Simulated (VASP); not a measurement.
Wanted: the native input for a VASP 6.6.1 run.

| Item | Value |
| --- | --- |
| Task | relaxation of cell and atoms |
| Functional | PBEsol |
| Potentials or basis | VASP PAW PBE potentials, release 64 (Li_sv, Nb_sv, O) |
| Cutoff | 600 eV |
| k mesh | 6 × 6 × 6 |
| Occupations | gaussian, width 0.02 eV |
| Spin | no spin polarisation |
| Dipole correction | no |
| Further INCAR settings | ALGO = Normal; EDIFF = 1e-06; IBRION = 2; EDIFFG = -0.005; NSW = 100; ISIF = 3 |

The structure of LiNbO3 lies in POSCAR:

```
LiNbO3
1.0
    2.5980591253      1.4999901353      4.7382054880
   -2.5980591253      1.4999901353      4.7382054880
    0.0000000000     -2.9999802707      4.7382054880
Li Nb O
2 2 6
Direct
    0.3565096465      0.3565096465      0.3565096465
    0.6434903535      0.6434903535      0.6434903535
    0.1446257103      0.1446257103      0.1446257103
    0.8553742897      0.8553742897      0.8553742897
    0.5607643364      0.9573277552      0.2149603538
    0.2149603538      0.5607643364      0.9573277552
    0.9573277552      0.2149603538      0.5607643364
    0.4392356636      0.0426722448      0.7850396462
    0.7850396462      0.4392356636      0.0426722448
    0.0426722448      0.7850396462      0.4392356636
```

The input as run:

INCAR

```
SYSTEM = LiNbO3
PREC     = Accurate       ! precision mode
ENCUT    = 600            ! plane-wave cutoff, eV
EDIFF    = 1E-6           ! SCF threshold, eV
ISMEAR   = 0              ! smearing method
SIGMA    = 0.02           ! smearing width, eV
LREAL    = .False.        ! projectors in reciprocal space
LASPH    = .True.         ! aspherical terms in the spheres
NELM     = 100            ! most SCF steps
ALGO     = Normal         ! electronic algorithm
ISIF     = 3              ! what is computed and relaxed
LWAVE    = .False.        ! write WAVECAR
LCHARG   = .False.        ! write CHGCAR
GGA      = PS             ! functional
IBRION   = 2              ! ionic algorithm
NSW      = 100            ! ionic steps
EDIFFG   = -0.005         ! ionic threshold
```

KPOINTS

```
regular mesh
0
Gamma
  6 6 6
  0 0 0
```

Potentials or basis: VASP PAW PBE potentials, release 64 (Li_sv, Nb_sv, O).

The run is started by

```console
$ cat potpaw_PBE.64/Li_sv/POTCAR potpaw_PBE.64/Nb_sv/POTCAR potpaw_PBE.64/O/POTCAR > POTCAR
$ mpirun -np 1 vasp_std > vasp.out
```

Results of the run:

```yaml
Relaxed_volume: 10.99 Å³/atom
Relaxed_cell: a = 5.584 Å, b = 5.584 Å, c = 5.584 Å, α = 55.38°, β = 55.38°, γ = 55.38°
Space_group_after_relaxing_to_0.1_Å: R-3 (No. 148)
Energy_gained_by_relaxing: 0.2 meV/atom
Ionic_steps: 13
Pressure_after_relaxing: 0.0 GPa
Largest_force_after_relaxing: 0.005 eV/Å
Band_gap_on_the_k_mesh: 3.96 eV (least direct gap 3.97 eV)
```

Caveat: the cutoff is under 1.25 times the usual one of these potentials, so pressure, stress and relaxed cells hold a basis-set (Pulay) error; the PAW data sets were made with another functional, which shifts forces and pressure a little.

Run time: 49 min on 1 thread of AMD EPYC 7R13 (shared host), peak memory 0.42 GiB.
